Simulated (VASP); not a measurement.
# K (Cmmm) in VASP: single point with PBEsol

Aim: the single point of K with PBEsol.

Everything below comes from runs of VASP 6.6.1. Logs are shortened: lines on timing, memory, paths and dates and some standing lists are left out, and cuts for length are marked.

### Step 1. The cell of the first run

The structure is orthorhombic, space group Cmmm (No. 65). The conventional cell has a = 7.402 Å, b = 11.048 Å, c = 8.367 Å, α = 90.00°, β = 90.00°, γ = 90.00°. Within 4.9 Å of K (site symmetry 2) lie 6 K at 3.70 to 4.18 Å. Within 5.2 Å of K (site symmetry mmm) lie 8 K at 3.93 Å.

### Step 2. Single point, PBEsol

Contents of INCAR:

```
SYSTEM = K
  ALGO = Normal
  EDIFF = 1E-6
  ENCUT = 500
  GGA = PS
  GGA_COMPAT = .False.
  ISIF = 2
  ISMEAR = 0
  LASPH = .True.
  LCHARG = .False.
  LREAL = .False.
  LWAVE = .False.
  NBANDS = 30
  NELM = 120
  PREC = Accurate
  SIGMA = 0.1
```

Contents of KPOINTS:

```
k-points
0
Gamma
  4 4 2
  0 0 0
```

Contents of POSCAR:

```
K
1.0
    3.7010000000     -5.5240000000      0.0000000000
    3.7010000000      5.5240000000      0.0000000000
    0.0000000000      0.0000000000      8.3670000000
K
5
Direct
    0.5000000000      0.0000000000      0.2500000000
    0.0000000000      0.5000000000      0.7500000000
    0.0000000000      0.5000000000      0.2500000000
    0.5000000000      0.0000000000      0.7500000000
    0.0000000000      0.0000000000      0.0000000000
```

Potentials or basis: VASP PAW PBE potentials, release 64 (K_sv).

Run with:

```
> cat potpaw_PBE.64/K_sv/POTCAR > POTCAR
> mpirun -np 1 vasp_std > vasp.out
```

OUTCAR:

```text
SYSTEM = K
   EDIFF = 1E-6
   ENCUT = 500
   GGA = PS
   ISIF = 2
   ISMEAR = 0
   LASPH = .True.
   LREAL = .False.
   NELM = 120
   PREC = Accurate

 ion  position               nearest neighbor table
   1  0.500  0.000  0.250-   3 3.70   3 3.70
   2  0.000  0.500  0.750-   4 3.70   4 3.70
   3  0.000  0.500  0.250-   1 3.70   1 3.70
   4  0.500  0.000  0.750-   2 3.70   2 3.70
   5  0.000  0.000  0.000-

  LATTYP: Found a base centered orthorhombic cell.
 ALAT       =     7.4020000000
 B/A-ratio  =     1.4925695758
 C/A-ratio  =     1.1303701702

  Lattice vectors:

 A1 = (   3.7010000000,  -5.5240000000,   0.0000000000)
 A2 = (   3.7010000000,   5.5240000000,   0.0000000000)
 A3 = (   0.0000000000,   0.0000000000,   8.3670000000)

Analysis of symmetry for initial positions (statically):
=====================================================================
 Subroutine PRICEL returns:
 Original cell was already a primitive cell.

 Routine SETGRP: Setting up the symmetry group for a
 base centered orthorhombic supercell.

 Subroutine GETGRP returns: Found  8 space group operations
 (whereof  8 operations were pure point group operations)
 out of a pool of  8 trial point group operations.

The static configuration has the point symmetry D_2h.

Analysis of symmetry for dynamics (positions and initial velocities):
=====================================================================
 Subroutine PRICEL returns:
 Original cell was already a primitive cell.

 Routine SETGRP: Setting up the symmetry group for a
 base centered orthorhombic supercell.

 Subroutine GETGRP returns: Found  8 space group operations
 (whereof  8 operations were pure point group operations)
 out of a pool of  8 trial point group operations.

The dynamic configuration has the point symmetry D_2h.

 Subroutine INISYM returns: Found  8 space group operations
 (whereof  8 operations are pure point group operations),
 and found     1 'primitive' translations

----------------------------------------------------------------------------------------

                                     Primitive cell

  volume of cell :     342.1153

  direct lattice vectors                    reciprocal lattice vectors
     3.701000000 -5.524000000  0.000000000     0.135098622 -0.090514120  0.000000000
     3.701000000  5.524000000  0.000000000     0.135098622  0.090514120  0.000000000
     0.000000000  0.000000000  8.367000000     0.000000000  0.000000000  0.119517151

  length of vectors
     6.649208750  6.649208750  8.367000000     0.162617476  0.162617476  0.119517151

  position of ions in fractional coordinates (direct lattice)
     0.500000000  1.000000000  0.250000000
     1.000000000  0.500000000  0.750000000
     1.000000000  0.500000000  0.250000000
     0.500000000  1.000000000  0.750000000
     0.000000000  0.000000000  0.000000000

  ion indices of the primitive-cell ions
   primitive index   ion index
                 1           1
                 2           2
                 3           3
                 4           4
                 5           5

----------------------------------------------------------------------------------------

 KPOINTS: k-points

Automatic generation of k-mesh.
 Grid dimensions read from file:
 generate k-points for:    4    4    2

 Generating k-lattice:

  Cartesian coordinates                     Fractional coordinates (reciprocal lattice)
     0.033774655 -0.022628530  0.000000000     0.250000000 -0.000000000  0.000000000
     0.033774655  0.022628530  0.000000000    -0.000000000  0.250000000  0.000000000
     0.000000000  0.000000000  0.059758575     0.000000000  0.000000000  0.500000000

  Length of vectors
     0.040654369  0.040654369  0.059758575

  Shift w.r.t. Gamma in fractional coordinates (k-lattice)
     0.000000000  0.000000000  0.000000000

 Subroutine IBZKPT returns following result:
 ===========================================

 Found     14 irreducible k-points:

 Following reciprocal coordinates:
            Coordinates               Weight
  0.000000  0.000000  0.000000      1.000000
  0.250000  0.000000  0.000000      4.000000
  0.500000  0.000000  0.000000      2.000000
  0.250000  0.250000  0.000000      2.000000
  0.500000  0.250000  0.000000      4.000000
 -0.250000  0.250000  0.000000      2.000000
  0.500000  0.500000  0.000000      1.000000
  0.000000  0.000000  0.500000      1.000000
  0.250000  0.000000  0.500000      4.000000
  0.500000  0.000000  0.500000      2.000000
  0.250000  0.250000  0.500000      2.000000
  0.500000  0.250000  0.500000      4.000000
 -0.250000  0.250000  0.500000      2.000000
  0.500000  0.500000  0.500000      1.000000
   k-points           NKPTS =     14   k-points in BZ     NKDIM =     14   number of bands    NBANDS=     30
   number of dos      NEDOS =    301   number of ions     NIONS =      5
   total plane-waves  NPLWV = 147456
   dimension x,y,z NGX =    48 NGY =   48 NGZ =   64
   dimension x,y,z NGXF=    96 NGYF=   96 NGZF=  128
   ions per type =               5
   NGX,Y,Z   is equivalent  to a cutoff of  12.00, 12.00, 12.72 a.u.
   NGXF,Y,Z  is equivalent  to a cutoff of  24.00, 24.00, 25.43 a.u.
 SYSTEM =  K
   PREC   = accura    normal or accurate (medium, high low for compatibility)
   ISTART =      0    job   : 0-new  1-cont  2-samecut
   ICHARG =      2    charge: 1-file 2-atom 10-const
   ISPIN  =      1    spin polarized calculation?
   LNONCOLLINEAR =      F non collinear calculations
   LSORBIT =      F    spin-orbit coupling
   LASPH  =      T    aspherical Exc in radial PAW
   ENCUT  =  500.0 eV  36.75 Ry    6.06 a.u.  12.12 12.12 15.25*2*pi/ulx,y,z
   NELM   =    120;   NELMIN=  2; NELMDL= -5     # of ELM steps
   EDIFF  = 0.1E-05   stopping-criterion for ELM
   LREAL  =      F    real-space projection
   EDIFFG = 0.1E-04   stopping-criterion for IOM
   NSW    =      0    number of steps for IOM
   IBRION =     -1    ionic relax: 0-MD 1-quasi-New 2-CG
   NFREE  =      0    steps in history (QN), initial steepest desc. (CG)
   ISIF   =      2    stress and relaxation
   ISYM   =      2    0-nonsym 1-usesym 2-fastsym
   POTIM  = 0.5000    time-step for ionic-motion
   TEBEG  =    0.0;   TEEND  =   0.0 temperature during run
   PSTRESS=    0.0 pullay stress
   NELECT =      45.0000    total number of electrons
   NUPDOWN=      -1.0000    fix difference up-down
   EMIN   =  10.00;   EMAX   =-10.00  energy-range for DOS
   EFERMI =   0.00;   METHOD = LEGACY
   ISMEAR =     0;   SIGMA  =   0.10  broadening in eV -4-tet -1-fermi 0-gaus
   EFERMI_NEDOS =   21; number of points for ismear=-14 and -15
   IALGO  =     38    algorithm
   IMIX   =      4    mixing-type and parameters
     AMIX     =   0.40;   BMIX     =  1.00
     AMIX_MAG =   1.60;   BMIX_MAG =  1.00
  volume/ion in A,a.u.               =      68.42       461.74
  Fermi-wavevector in a.u.,A,eV,Ry     =   0.832571  1.573332  9.431221  0.693175
  Thomas-Fermi vector in A             =   1.945650
   LORBIT       =      0    0 simple, 1 ext, 2 COOP (PROOUT), +10 PAW based schemes
   GGA     = PS    functional components
   LHFCALC =     F    Hartree Fock is set to
   AEXX    =    0.0000 exact exchange contribution
   IVDW    =     0    specifies the selected vdW correction
   LEPSILON=     F    determine dielectric tensor
   LRPA    =     F    only Hartree local field effects (RPA)
 non-spin polarized calculation
 Gauss-broadening in eV      SIGMA  =   0.10
  energy-cutoff  :      500.00
  volume of cell :      342.12
 maximum number of plane-waves:      8752
   NGX = 25   NGY = 25   NGZ = 31

 number of electron      45.0000009 magnetization

 Free energy of the ion-electron system (eV)
  ---------------------------------------------------
  ext. energy  EPLUGINS =         0.00000000
  ---------------------------------------------------
  free energy    TOTEN  =        -4.29719944 eV

  energy without entropy =       -4.27557581  energy(sigma->0) =       -4.28638763

 E-fermi :   0.1237     XC(G=0):  -5.8164

 val. band max:        0.0987491248   @ k =   0.0000   0.0000   0.0000
 cond. band min:       0.1791717180   @ k =   0.5000   0.2500   0.5000
 fundamental gap:      0.0804225932
 Fermi energy:         0.1236951109

 k-point     1 :       0.0000    0.0000    0.0000
  band No.  band energies     occupation
      1     -32.2150      2.00000
      2     -32.2064      2.00000
      3     -32.1849      2.00000
      4     -32.1789      2.00000
      5     -32.1258      2.00000
      6     -15.9893      2.00000
[... 22 lines left out ...]
     29       2.1147      0.00000
     30       2.4196      0.00000

 k-point     2 :       0.2500    0.0000    0.0000
  band No.  band energies     occupation
      1     -32.2104      2.00000
      2     -32.2024      2.00000
      3     -32.1891      2.00000
      4     -32.1829      2.00000
      5     -32.1262      2.00000
      6     -15.9424      2.00000
[... 22 lines left out ...]
     29       2.1898      0.00000
     30       2.3952      0.00000

 k-point     3 :       0.5000    0.0000    0.0000
  band No.  band energies     occupation
      1     -32.2002      2.00000
      2     -32.1989      2.00000
      3     -32.1926      2.00000
      4     -32.1926      2.00000
      5     -32.1266      2.00000
      6     -15.8585      2.00000
[... 22 lines left out ...]
     29       2.2870      0.00000
     30       2.3512      0.00000

 k-point     4 :       0.2500    0.2500    0.0000
  band No.  band energies     occupation
      1     -32.2003      2.00000
      2     -32.1988      2.00000
      3     -32.1927      2.00000
      4     -32.1926      2.00000
      5     -32.1266      2.00000
      6     -15.8575      2.00000
[... 286 lines left out ...]
     29       2.2034      0.00000
     30       2.2685      0.00000

 k-point    13 :      -0.2500    0.2500    0.5000
  band No.  band energies     occupation
      1     -32.2107      2.00000
      2     -32.2095      2.00000
      3     -32.1820      2.00000
      4     -32.1819      2.00000
      5     -32.1268      2.00000
      6     -15.9706      2.00000
[... 22 lines left out ...]
     29       1.8926      0.00000
     30       2.1004      0.00000

 k-point    14 :       0.5000    0.5000    0.5000
  band No.  band energies     occupation
      1     -32.2095      2.00000
      2     -32.2094      2.00000
      3     -32.1820      2.00000
      4     -32.1820      2.00000
      5     -32.1280      2.00000
      6     -15.9724      2.00000
[... 22 lines left out ...]
     29       2.2352      0.00000
     30       2.5691      0.00000

------------------------ aborting loop because EDIFF is reached ----------------------------------------

  FORCE on cell =-STRESS in cart. coord.  units (eV):
  Direction    XX          YY          ZZ          XY          YZ          ZX
  --------------------------------------------------------------------------------------
  -------------------------------------------------------------------------------------
  Total        4.7087838      1.5577325      1.2681732      0.0000000      0.0000000      0.0000000
  in kB       22.0519405      7.2950948      5.9390451      0.0000000      0.0000000      0.0000000
  external PRESSURE =      11.7620268 kB  Pullay stress =       0.0000000 kB

 VOLUME and BASIS-vectors are now :
 -----------------------------------------------------------------------------
  energy-cutoff  :      500.00
  volume of cell :      342.12
      direct lattice vectors                 reciprocal lattice vectors
     3.701000000 -5.524000000  0.000000000     0.135098622 -0.090514120  0.000000000
     3.701000000  5.524000000  0.000000000     0.135098622  0.090514120  0.000000000
     0.000000000  0.000000000  8.367000000     0.000000000  0.000000000  0.119517151

 POSITION                                       TOTAL-FORCE (eV/Angst)
 -----------------------------------------------------------------------------------
      1.85050     -2.76200      2.09175         0.000000     -0.000000      0.204924
      1.85050      2.76200      6.27525         0.000000     -0.000000     -0.204924
      1.85050      2.76200      2.09175        -0.000000     -0.000000      0.204924
      1.85050     -2.76200      6.27525         0.000000      0.000000     -0.204924
      0.00000      0.00000      0.00000         0.000000      0.000000     -0.000000
 -----------------------------------------------------------------------------------
    total drift:                                0.000000     -0.000000     -0.000000

  FREE ENERGIE OF THE ION-ELECTRON SYSTEM (eV)
  ---------------------------------------------------
  free  energy   TOTEN  =        -4.2971994448 eV

  energy  without entropy=       -4.2755758141  energy(sigma->0) =       -4.28638763
```

Wall time 2.6 min (1 thread of Intel Xeon (Emerald Rapids), shared host); peak memory 0.4 GiB.

What came out:

```
Free energy            : -4.2972 eV
Pressure               : 1.2 GPa
Largest force          : 0.205 eV/Å
Band gap on the k mesh : zero (an odd number of electrons rules out a gap without spin polarisation)
```

Forces on the atoms (eV/Å):
```
K    0.000  0.000  0.205
K    0.000  0.000 -0.205
K    0.000  0.000  0.205
K    0.000  0.000 -0.205
K    0.000  0.000  0.000
```

Caveat: the k points lie up to 0.38 Å⁻¹ apart, too coarse for converged energies and pressures of a metal; the PAW data sets were made with another functional, which shifts forces and pressure a little.

The gap in the log of VASP goes by the Fermi energy; the results here count the filled bands.